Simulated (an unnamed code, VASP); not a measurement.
**BAs: VASP beside the unnamed code**

File POSCAR:

```
BAs
1.0
    3.2550128178      0.0000000000      0.0000000000
   -1.6275064089      2.8189237899      0.0000000000
    0.0000000000      0.0000000000      5.4210204989
B As
2 2
Direct
    0.0000000000      0.0000000000      0.0000000000
    0.0000000000      0.0000000000      0.5000000000
    0.3333333333      0.6666666667      0.2500000000
    0.6666666667      0.3333333333      0.7500000000
```

Contents of INCAR.step1:

```
SYSTEM = BAs
PREC = Accurate ; ENCUT = 520
EDIFF = 1E-5 ; ISMEAR = -1
SIGMA = 0.02 ; LREAL = .False.
LASPH = .True. ; NELM = 100
ALGO = Normal ; ISIF = 2
LWAVE = .True. ; LCHARG = .False.
NBANDS = 16 ; GGA = PE
```

Contents of INCAR.step2:

```
SYSTEM = BAs
PREC = Accurate ; ENCUT = 520
EDIFF = 1E-6 ; ISMEAR = -1
SIGMA = 0.02 ; LREAL = .False.
LASPH = .True. ; NELM = 100
ALGO = Normal ; ISIF = 2
LWAVE = .False. ; LCHARG = .False.
GGA = PE ; LHFCALC = .True.
HFSCREEN = 0.2079 ; PRECFOCK = Normal
NBANDS = 16 ; ISTART = 1
```

Contents of KPOINTS:

```
Automatic mesh
0
Gamma
  6 6 4
  0 0 0
```

Input for the unnamed code:

```yaml
crystal:
  lattice:
    - [3.2550128178, 0.0, 0.0]
    - [-1.6275064089, 2.8189237899, 0.0]
    - [0.0, 0.0, 5.4210204989]
  atoms:
    - { symbol: B, position: [0.0, 0.0, 0.0] }
    - { symbol: B, position: [0.0, 0.0, 0.5] }
    - { symbol: As, position: [0.3333333333, 0.6666666667, 0.25] }
    - { symbol: As, position: [0.6666666667, 0.3333333333, 0.75] }
kpoints:
  mp_grid: { grid: [6, 6, 4] }
hamiltonian:
  xc: hse06
scf:
  occupations: { method: fermi_dirac, width: 0.02 }
  n_extra_bands: 5
output:
  forces: true
  stress: true
  eigenvalues: true
  write_density: true
  write_potential: true
  elf: true
  volumetric_format: npy
```

Alike in both runs: task single point; functional HSE06; k mesh 6 × 6 × 4; occupations fermi-dirac, width 0.02 eV; no spin polarisation.

```csv
,VASP,unnamed code
version,VASP 6.6.1,unnamed code
potentials or method,"VASP PAW PBE potentials, release 64 (B, As)","plane waves, PAW"
plane-wave cutoff (eV),520,420
valence electrons in the cell,16,36
```

The unnamed code gave:

```
pressure (GPa)                                                : -2.2
traceless stress, the component that is largest in VASP (GPa) : 2.27
```

Problem. What did VASP give for the same quantities?

Solution. Pressure (GPa): -2.5; traceless stress, the component that is largest in VASP (GPa): 2.23.

The functional is the same, so the differences come from potentials, cutoffs and numerics. VASP's potentials hold 16 valence electrons a cell and the unnamed code's 36, so a difference there can come from the potentials and not from the codes. The unnamed code's warnings: filled band counts differ across k points, stress exchange threshold loose, stress scf threshold loose.

The k mesh is coarse, so the values compare programs but aren't converged.

Time and hardware:

- unnamed code: 24 s of wall time on 2 threads of an Arm Neoverse V1, started by `dft run input.yaml --threads 2 --pin off --max-ram 2211MiB --backend cpu --events-out ev --progress --plain --runs-dir out`.

Each run was timed once on a host shared with other jobs, which can slow it. A run may also have computed things that aren't shown. The unnamed code was a development build. These times show the scale of the cost.
